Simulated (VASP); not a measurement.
# H4C10N in VASP: further runs

The runs below take H4C10N through single point, with PBE+D3(BJ).

Program: VASP 6.6.1. These are calculated values, not measurements. Logs are shortened: lines on timing, memory, paths and dates and some standing lists are left out, and cuts for length are marked.

### 1 The cell of the first run

The cell holds a slab with vacuum, 30 atoms: a = 5.049 Å, b = 5.049 Å, c = 16.165 Å, α = 90.00°, β = 90.00°, γ = 90.00°.

### 2 Single point, PBE+D3(BJ)

File INCAR:

```
  PREC = Accurate
  ENCUT = 520
  EDIFF = 1E-6
  ISMEAR = 0
  SIGMA = 0.02
  LREAL = Auto
  LASPH = T
  NELM = 60
  ALGO = Normal
  ISIF = 2
  LWAVE = F
  LCHARG = F
  GGA = PE
  IVDW = 12
  NBANDS = 70
```

File KPOINTS:

```
regular mesh
0
Gamma
  2 2 1
```

File POSCAR:

```
H4C10N
1.0
    5.0487420000      0.0000000000      0.0000000000
    0.0000000000      5.0487420000      0.0000000000
    0.0000000000      0.0000000000     16.1647000000
H C N
8 20 2
Direct
    0.4277868000      0.0000000000      0.0618632000
    0.0722132000      0.0000000000      0.0618632000
    0.9277868000      0.0000000000      0.0618632000
    0.5722132000      0.0000000000      0.0618632000
    0.4277868000      0.5000000000      0.0618632000
    0.0722132000      0.5000000000      0.0618632000
    0.9277868000      0.5000000000      0.0618632000
    0.5722132000      0.5000000000      0.0618632000
    0.2500000000      0.0000000000      0.1011278000
    0.7500000000      0.0000000000      0.1011278000
    0.2500000000      0.5000000000      0.1011278000
    0.7500000000      0.5000000000      0.1011278000
    0.2500000000      0.2500000000      0.1563407000
    0.7500000000      0.2500000000      0.1563407000
    0.2500000000      0.7500000000      0.1563407000
    0.7500000000      0.7500000000      0.1563407000
    0.0000197159      0.2500167675      0.2058126980
    0.4999726324      0.2500179396      0.2057745959
    0.0000100468      0.7500005014      0.2176791354
    0.4999842356      0.7500017358      0.2176437957
    0.0000026969      0.0166784333      0.2696036608
    0.4999866473      0.0167784602      0.2695241620
   -0.0000003586      0.4833295994      0.2696029208
    0.4999869262      0.4832286489      0.2695208532
    0.2499809278      0.1127299452      0.3119012804
    0.7500225228      0.1127868930      0.3118100265
    0.2499821206      0.3873083559      0.3119103882
    0.7500160657      0.3872891436      0.3118383735
    0.6612599402      0.7511198476      0.4765782557
    0.4579971147      0.7519901572      0.5015696269
```

Potentials or basis: VASP PAW PBE potentials, release 64 (H, C, N).

Launch:

```console
> cat potpaw_PBE.64/H/POTCAR potpaw_PBE.64/C/POTCAR potpaw_PBE.64/N/POTCAR > POTCAR
> mpirun -np 1 vasp_std > vasp.out
```

OUTCAR:

```text
PREC = Accurate
   ENCUT = 520
   EDIFF = 1E-6
   ISMEAR = 0
   LREAL = Auto
   LASPH = T
   NELM = 60
   ISIF = 2
   GGA = PE
   IVDW = 12
 IVDW          = 12

 ion  position               nearest neighbor table
   1  0.428  0.000  0.062-   4 0.73   9 1.10
   2  0.072  0.000  0.062-   3 0.73   9 1.10
   3  0.928  0.000  0.062-   2 0.73  10 1.10
   4  0.572  0.000  0.062-   1 0.73  10 1.10
   5  0.428  0.500  0.062-   8 0.73  11 1.10
   6  0.072  0.500  0.062-   7 0.73  11 1.10
   7  0.928  0.500  0.062-   6 0.73  12 1.10
   8  0.572  0.500  0.062-   5 0.73  12 1.10
   9  0.250  0.000  0.101-   1 1.10   2 1.10  13 1.55  15 1.55
  10  0.750  0.000  0.101-   3 1.10   4 1.10  14 1.55  16 1.55
  11  0.250  0.500  0.101-   5 1.10   6 1.10  13 1.55  15 1.55
  12  0.750  0.500  0.101-   7 1.10   8 1.10  14 1.55  16 1.55
  13  0.250  0.250  0.156-  18 1.49  17 1.49   9 1.55  11 1.55
  14  0.750  0.250  0.156-  18 1.49  17 1.49  10 1.55  12 1.55
[... 8 lines left out ...]
  23  1.000  0.483  0.270-  28 1.51  27 1.52  17 1.57  19 1.59
  24  0.500  0.483  0.270-  28 1.52  27 1.52  18 1.56  20 1.59
  25  0.250  0.113  0.312-  27 1.39  21 1.52  22 1.52
  26  0.750  0.113  0.312-  28 1.39  21 1.51  22 1.52
  27  0.250  0.387  0.312-  25 1.39  23 1.52  24 1.52
  28  0.750  0.387  0.312-  26 1.39  23 1.51  24 1.52
  29  0.661  0.751  0.477-  30 1.10
  30  0.458  0.752  0.502-  29 1.10

  LATTYP: Found a simple tetragonal cell.
 ALAT       =     5.0487420000
 C/A-ratio  =     3.2017282721

  Lattice vectors:

 A1 = (   5.0487420000,   0.0000000000,   0.0000000000)
 A2 = (   0.0000000000,   5.0487420000,   0.0000000000)
 A3 = (   0.0000000000,   0.0000000000,  16.1647000000)

Analysis of symmetry for initial positions (statically):
=====================================================================
 Subroutine PRICEL returns:
 Original cell was already a primitive cell.

 Routine SETGRP: Setting up the symmetry group for a
 simple tetragonal supercell.

 Subroutine GETGRP returns: Found  1 space group operations
 (whereof  1 operations were pure point group operations)
 out of a pool of 16 trial point group operations.

The static configuration has the point symmetry C_1 .

Analysis of symmetry for dynamics (positions and initial velocities):
=====================================================================
 Subroutine PRICEL returns:
 Original cell was already a primitive cell.

 Routine SETGRP: Setting up the symmetry group for a
 simple tetragonal supercell.

 Subroutine GETGRP returns: Found  1 space group operations
 (whereof  1 operations were pure point group operations)
 out of a pool of 16 trial point group operations.

The dynamic configuration has the point symmetry C_1 .

 Subroutine INISYM returns: Found  1 space group operations
 (whereof  1 operations are pure point group operations),
 and found     1 'primitive' translations

----------------------------------------------------------------------------------------

                                     Primitive cell

  volume of cell :     412.0349

  direct lattice vectors                    reciprocal lattice vectors
     5.048742000  0.000000000  0.000000000     0.198069143  0.000000000  0.000000000
     0.000000000  5.048742000  0.000000000     0.000000000  0.198069143  0.000000000
     0.000000000  0.000000000 16.164700000     0.000000000  0.000000000  0.061863196

  length of vectors
     5.048742000  5.048742000 16.164700000     0.198069143  0.198069143  0.061863196

  position of ions in fractional coordinates (direct lattice)
     0.427786800  0.000000000  0.061863200
     0.072213200  0.000000000  0.061863200
     0.927786800  0.000000000  0.061863200
     0.572213200  0.000000000  0.061863200
     0.427786800  0.500000000  0.061863200
     0.072213200  0.500000000  0.061863200
[... 22 lines left out ...]
     0.661259940  0.751119848  0.476578256
     0.457997115  0.751990157  0.501569627

  ion indices of the primitive-cell ions
   primitive index   ion index
                 1           1
                 2           2
                 3           3
                 4           4
                 5           5
                 6           6
[... 22 lines left out ...]
                29          29
                30          30

----------------------------------------------------------------------------------------

 KPOINTS: regular mesh

Automatic generation of k-mesh.
 Grid dimensions read from file:
 generate k-points for:    2    2    1

 Generating k-lattice:

  Cartesian coordinates                     Fractional coordinates (reciprocal lattice)
     0.099034571  0.000000000  0.000000000     0.500000000  0.000000000  0.000000000
     0.000000000  0.099034571  0.000000000     0.000000000  0.500000000  0.000000000
     0.000000000  0.000000000  0.061863196     0.000000000  0.000000000  1.000000000

  Length of vectors
     0.099034571  0.099034571  0.061863196

  Shift w.r.t. Gamma in fractional coordinates (k-lattice)
     0.000000000  0.000000000  0.000000000

 Subroutine IBZKPT returns following result:
 ===========================================

 Found      4 irreducible k-points:

 Following reciprocal coordinates:
            Coordinates               Weight
  0.000000  0.000000  0.000000      1.000000
  0.500000  0.000000  0.000000      1.000000
  0.000000  0.500000  0.000000      1.000000
  0.500000  0.500000  0.000000      1.000000
   k-points           NKPTS =      4   k-points in BZ     NKDIM =      4   number of bands    NBANDS=     70
   number of dos      NEDOS =    301   number of ions     NIONS =     30
   total plane-waves  NPLWV = 192000
   dimension x,y,z NGX =    40 NGY =   40 NGZ =  120
   dimension x,y,z NGXF=    80 NGYF=   80 NGZF=  240
   ions per type =               8  20   2
   NGX,Y,Z   is equivalent  to a cutoff of  13.17, 13.17, 12.34 a.u.
   NGXF,Y,Z  is equivalent  to a cutoff of  26.34, 26.34, 24.68 a.u.
 SYSTEM =  unknown system
   PREC   = accura    normal or accurate (medium, high low for compatibility)
   ISTART =      0    job   : 0-new  1-cont  2-samecut
   ICHARG =      2    charge: 1-file 2-atom 10-const
   ISPIN  =      1    spin polarized calculation?
   LNONCOLLINEAR =      F non collinear calculations
   LSORBIT =      F    spin-orbit coupling
   LASPH  =      T    aspherical Exc in radial PAW
   ENCUT  =  520.0 eV  38.22 Ry    6.18 a.u.   9.39  9.39 30.06*2*pi/ulx,y,z
   NELM   =     60;   NELMIN=  2; NELMDL= -5     # of ELM steps
   EDIFF  = 0.1E-05   stopping-criterion for ELM
   LREAL  =      T    real-space projection
   EDIFFG = 0.1E-04   stopping-criterion for IOM
   NSW    =      0    number of steps for IOM
[... 5 lines left out ...]
   TEBEG  =    0.0;   TEEND  =   0.0 temperature during run
   PSTRESS=    0.0 pullay stress
   NELECT =      98.0000    total number of electrons
   NUPDOWN=      -1.0000    fix difference up-down
   EMIN   =  10.00;   EMAX   =-10.00  energy-range for DOS
   EFERMI =   0.00;   METHOD = LEGACY
   ISMEAR =     0;   SIGMA  =   0.02  broadening in eV -4-tet -1-fermi 0-gaus
   EFERMI_NEDOS =   21; number of points for ismear=-14 and -15
   IALGO  =     38    algorithm
   IMIX   =      4    mixing-type and parameters
     AMIX     =   0.40;   BMIX     =  1.00
     AMIX_MAG =   1.60;   BMIX_MAG =  1.00
  volume/ion in A,a.u.               =      13.73        92.68
  Fermi-wavevector in a.u.,A,eV,Ry     =   1.014313  1.916775 13.998106  1.028832
  Thomas-Fermi vector in A             =   2.147534
   LORBIT       =      0    0 simple, 1 ext, 2 COOP (PROOUT), +10 PAW based schemes
   GGA     = PE    functional components
   LHFCALC =     F    Hartree Fock is set to
   AEXX    =    0.0000 exact exchange contribution
   IVDW    =    12    specifies the selected vdW correction
   LEPSILON=     F    determine dielectric tensor
   LRPA    =     F    only Hartree local field effects (RPA)
 non-spin polarized calculation
 Gauss-broadening in eV      SIGMA  =   0.02
  energy-cutoff  :      520.00
  volume of cell :      412.03
 maximum number of plane-waves:     11113
 NGX is ok and might be reduce to    40

 number of electron      98.0000006 magnetization

 Free energy of the ion-electron system (eV)
  ---------------------------------------------------
  ext. energy  EPLUGINS =         0.00000000
  ---------------------------------------------------
  free energy    TOTEN  =      -205.78312378 eV

  energy without entropy =     -205.78312378  energy(sigma->0) =     -205.78312378

 E-fermi :   0.8451     XC(G=0):  -5.8517

 val. band max:        0.7300968719   @ k =   0.0000   0.5000   0.0000
 cond. band min:       1.5091584578   @ k =   0.0000   0.5000   0.0000
 fundamental gap:      0.7790615859
 Fermi energy:         0.8451467246

 k-point     1 :       0.0000    0.0000    0.0000
  band No.  band energies     occupation
      1     -22.9682      2.00000
      2     -20.6806      2.00000
      3     -18.4527      2.00000
      4     -16.4085      2.00000
      5     -16.1167      2.00000
      6     -15.8447      2.00000
[... 53 lines left out ...]
     60       5.6144      0.00000
     61       5.7121      0.00000

 k-point     2 :       0.5000    0.0000    0.0000
  band No.  band energies     occupation
      1     -22.9673      2.00000
      2     -19.5421      2.00000
      3     -19.5380      2.00000
      4     -17.3260      2.00000
      5     -17.3242      2.00000
      6     -14.7987      2.00000
[... 53 lines left out ...]
     60       6.4283      0.00000
     61       6.4656      0.00000

 k-point     3 :       0.0000    0.5000    0.0000
  band No.  band energies     occupation
      1     -22.9675      2.00000
      2     -20.2265      2.00000
      3     -18.5917      2.00000
      4     -17.7202      2.00000
      5     -16.0977      2.00000
      6     -15.9751      2.00000
[... 53 lines left out ...]
     60       5.9244      0.00000
     61       6.7169      0.00000

 k-point     4 :       0.5000    0.5000    0.0000
  band No.  band energies     occupation
      1     -22.9666      2.00000
      2     -19.0962      2.00000
      3     -19.0918      2.00000
      4     -17.4600      2.00000
      5     -17.4570      2.00000
      6     -16.6081      2.00000
[... 53 lines left out ...]
     60       6.1150      0.00000
     61       6.1413      0.00000
 [bands above 61 left out]

------------------------ aborting loop because EDIFF is reached ----------------------------------------

 Edisp (eV)   -3.22749

 E8    (eV) :    -0.9239

  FORCE on cell =-STRESS in cart. coord.  units (eV):
  Direction    XX          YY          ZZ          XY          YZ          ZX
  --------------------------------------------------------------------------------------
  -------------------------------------------------------------------------------------
  Total      80.87222    -8.87285    -4.69108    -0.00654    -0.00523    -0.62455
  in kB     314.46763   -34.50162   -18.24103    -0.02543    -0.02034    -2.42853
  external pressure =       87.24 kB  Pullay stress =        0.00 kB

 VOLUME and BASIS-vectors are now :
 -----------------------------------------------------------------------------
  energy-cutoff  :      520.00
  volume of cell :      412.03
      direct lattice vectors                 reciprocal lattice vectors
     5.048742000  0.000000000  0.000000000     0.198069143  0.000000000  0.000000000
     0.000000000  5.048742000  0.000000000     0.000000000  0.198069143  0.000000000
     0.000000000  0.000000000 16.164700000     0.000000000  0.000000000  0.061863196

 POSITION                                       TOTAL-FORCE (eV/Angst)
 -----------------------------------------------------------------------------------
      2.15979      0.00000      1.00000        -8.940103     -0.059089      0.091190
      0.36459      0.00000      1.00000         8.940662     -0.059249      0.091161
      4.68416      0.00000      1.00000        -8.940566     -0.059326      0.091167
      2.88896      0.00000      1.00000         8.940068     -0.059236      0.091129
      2.15979      2.52437      1.00000        -8.940082      0.059050      0.091152
      0.36459      2.52437      1.00000         8.940610      0.059212      0.091138
[... 22 lines left out ...]
      3.33853      3.79221      7.70374         1.595483     -0.007678     -0.629073
      2.31231      3.79660      8.10772        -1.592985      0.006751      0.630466
 -----------------------------------------------------------------------------------
    total drift:                               -0.000086      0.001101     -0.042603

  FREE ENERGIE OF THE ION-ELECTRON SYSTEM (eV)
  ---------------------------------------------------
  free  energy   TOTEN  =      -209.0106160516 eV

  energy  without entropy=     -209.0106160516  energy(sigma->0) =     -209.01061605
```

Wall time 4.6 min (1 thread of Intel Xeon Platinum 8488C (Sapphire Rapids), shared host); peak memory 0.44 GiB.

Results:

* Free energy: -209.0106 eV
* Largest force: 8.941 eV/Å
* Band gap on the k mesh: 0.78 eV
* Dispersion energy per atom: -0.108 eV

Forces in eV/Å, atoms in the order of the input:
```
H   -8.940 -0.059  0.091
H    8.941 -0.059  0.091
H   -8.941 -0.059  0.091
H    8.940 -0.059  0.091
H   -8.940  0.059  0.091
H    8.941  0.059  0.091
H   -8.941  0.059  0.091
H    8.940  0.059  0.091
C   -0.002 -0.192  1.019
C    0.002 -0.191  1.020
C   -0.002  0.192  1.019
C    0.002  0.191  1.019
C   -0.005  0.001 -3.653
C    0.003  0.001 -3.652
C   -0.002  0.000  1.199
C    0.002  0.000  1.201
C    0.000 -0.001 -0.009
C    0.000 -0.001 -0.012
C   -0.001  0.000  0.006
C    0.000  0.000  0.008
C    0.000 -0.035 -0.005
C    0.000 -0.036 -0.005
C    0.000  0.037 -0.003
C    0.000  0.038 -0.003
C    0.000 -0.055  0.032
C   -0.001 -0.056  0.033
C   -0.001  0.054  0.028
C    0.001  0.053  0.026
N    1.595 -0.008 -0.629
N   -1.593  0.007  0.630
```

Levels at points of the mesh, in eV from the valence-band top:
```csv
k point,band 45,band 46,band 47,band 48,band 49,band 50,band 51,band 52,band 53,band 54
"(0.00, 0.00, 0.00)",-2.55,-2.06,-0.70,-0.63,-0.15,0.89,1.93,2.20,2.60,2.86
"(0.50, 0.00, 0.00)",-2.66,-2.38,-2.38,-1.08,-1.04,1.56,1.65,2.65,2.78,3.43
"(0.00, 0.50, 0.00)",-2.34,-1.81,-0.58,-0.38,0.00,0.78,1.58,2.69,2.71,3.14
"(0.50, 0.50, 0.00)",-3.24,-3.14,-3.14,-0.78,-0.76,1.41,1.54,2.50,2.83,4.15
```

Caveat: the k points lie up to 0.62 Å⁻¹ apart; the standard files for N, O and F lose accuracy on very short bonds; there is no dipole correction, which matters where the two faces differ.

(Part 1 of 2 ends here.)
